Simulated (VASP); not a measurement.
As15Ru8 (a cell with a defect), 23 atoms in the cell. The cell holds a defect, 23 atoms: a = 10.876 Å, b = 6.195 Å, c = 5.948 Å, α = 90.00°, β = 90.00°, γ = 90.00°. 

```yaml
Program: VASP 6.6.1
Task: single point
Functional: PBE
Potentials_or_basis: VASP PAW PBE potentials, release 64 (Ru_pv, As)
Cutoff: 400 eV
k_mesh: 2 × 2 × 3
Occupations: fermi-dirac, width 0.1 eV
Spin: no spin polarisation
Dipole_correction: no
Further_INCAR_settings: ALGO = Normal; EDIFF = 1e-06; NBANDS = 110
```

Potentials or basis: VASP PAW PBE potentials, release 64 (Ru_pv, As).

Run with:

```console
$ cat potpaw_PBE.64/Ru_pv/POTCAR potpaw_PBE.64/As/POTCAR > POTCAR
$ mpirun -np 1 vasp_std > vasp.out
```

Hardware: 1 thread of Oxide Virtual Turin-like Processor, with other jobs on the host.

Problem. How long does it take, and how much memory?

Solution. Wall time 10 min on 1 thread of Oxide Virtual Turin-like Processor (shared host), peak memory 0.39 GiB. Counts: scf iterations 18, k points 8.
